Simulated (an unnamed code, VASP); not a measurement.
**One calculation of C, two programs**

```
CELL_PARAMETERS angstrom
0.05350 1.81015 1.81015
1.81015 0.05350 1.81015
1.81015 1.81015 0.05350
ATOMIC_POSITIONS crystal
C 0.50000 0.50000 0.50000
C 0.75000 0.75000 0.75000
```

Change from the starting cell: equal xy, yz and zx shear strains of +3 %, PAW files.

Alike in both runs: task electric field gradients; functional LDA; k mesh 20 × 20 × 20; occupations fermi-dirac, width 0.08 eV; no spin polarisation.

|  | VASP | unnamed code |
| --- | --- | --- |
| version | VASP 6.6.1 | unnamed code |
| potentials or method | VASP PAW LDA potentials, release 64 (C_h) | PAW with the unnamed code's default frozen-core files, scalar-relativistic |
| plane-wave cutoff (eV) | 1000 | 420 |
| valence electrons in the cell | 8 | 8 |

|  | VASP | unnamed code | unnamed code less VASP |
| --- | --- | --- | --- |
| gap on the k mesh at the Fermi level (eV) | 3.99 | 3.99 | +0.003 |
| rms of the force components (eV/Å) | 0.014 | 0.010 | -0.0040 |
| size of Vzz on the site where it differs most (V/Å²) | 6.5 | 6.1 | -0.36 |

LDA's correlation is that of Perdew and Zunger in VASP and of Perdew and Wang (1992) in the unnamed code. Atom by atom the forces differ by 0.004 eV/Å (rms over components).

Time and hardware:

|  | VASP | unnamed code |
| --- | --- | --- |
| wall time | not given | 6.6 s |
| run on | 1 core | 1 thread |
| processor | AMD EPYC 7R13 (Zen 3) | Arm Neoverse V2 |
| launch command | `mpirun -np 1 vasp_std > vasp.out` | `dft run input.yaml --threads 1 --pin off --max-ram 3072MiB --backend cpu --events-out ev --progress --plain --runs-dir out` |

Each run was timed once on a host shared with other jobs, which can slow it. A run may also have computed things that aren't shown. The unnamed code was a development build. These times show the scale of the cost.
